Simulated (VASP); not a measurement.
Input of a VASP 6.6.1 run:

INCAR

```
SYSTEM = PtS2
  PREC = Accurate
  ENCUT = 500
  EDIFF = 1E-6
  ISMEAR = 0
  SIGMA = 0.05
  LREAL = .FALSE.
  LASPH = .TRUE.
  NELM = 200
  ALGO = Normal
  ISIF = 2
  LWAVE = .FALSE.
  LCHARG = .FALSE.
  ISPIN = 2
  MAGMOM = 4 0 0
  LORBIT = 11
  LMAXMIX = 4
  LDAU = .TRUE.
  LDAUTYPE = 2
  LDAUL = 2 -1
  LDAUU = 1 0
  LDAUJ = 0 0
  LDAUPRINT = 1
  GGA = PE
  NBANDS = 22
  GGA_COMPAT = .FALSE.
```

The input KPOINTS:

```
Automatic mesh
0
G
  6 6 4
  0 0 0
```

The input POSCAR:

```
PtS2
1.0
    3.5431995400      0.0000000000      0.0000000000
   -1.7715997700      3.0685008100      0.0000000000
    0.0000000000      0.0000000000      5.0388000900
Pt S
1 2
Direct
    0.0000000000      0.0000000000      0.0000000000
    0.3333333333      0.6666666667      0.2500000000
    0.6666666667      0.3333333333      0.7500000000
```

Potentials or basis: VASP PAW PBE potentials, release 64 (Pt, S).

Run with:

```sh
$ cat potpaw_PBE.64/Pt/POTCAR potpaw_PBE.64/S/POTCAR > POTCAR
$ mpirun -np 1 vasp_std > vasp.out
```

Predict the pressure.

1.4 GPa.

Predict the net moment.

0.00 μB per cell.

Estimate the largest force.

0.405 eV/Å.

Predict the band gap on the k mesh.

0.53 eV (least direct gap 1.33 eV).

Eigenvalues of the final occupation matrices:
```csv
site,spin,trace,eigenvalues
site 1 d,1,4.04,0.66 0.66 0.91 0.91 0.91
site 1 d,2,4.04,0.66 0.66 0.91 0.91 0.91
```

Caveat: spin-orbit coupling is left out, which moves the levels of the heavy elements. A k mesh can miss the band edges.

The PBE+U single point behind this (3 atoms in its input) took 66 s of wall time on one MPI rank of AMD EPYC (Zen 3). The host was shared with other jobs.
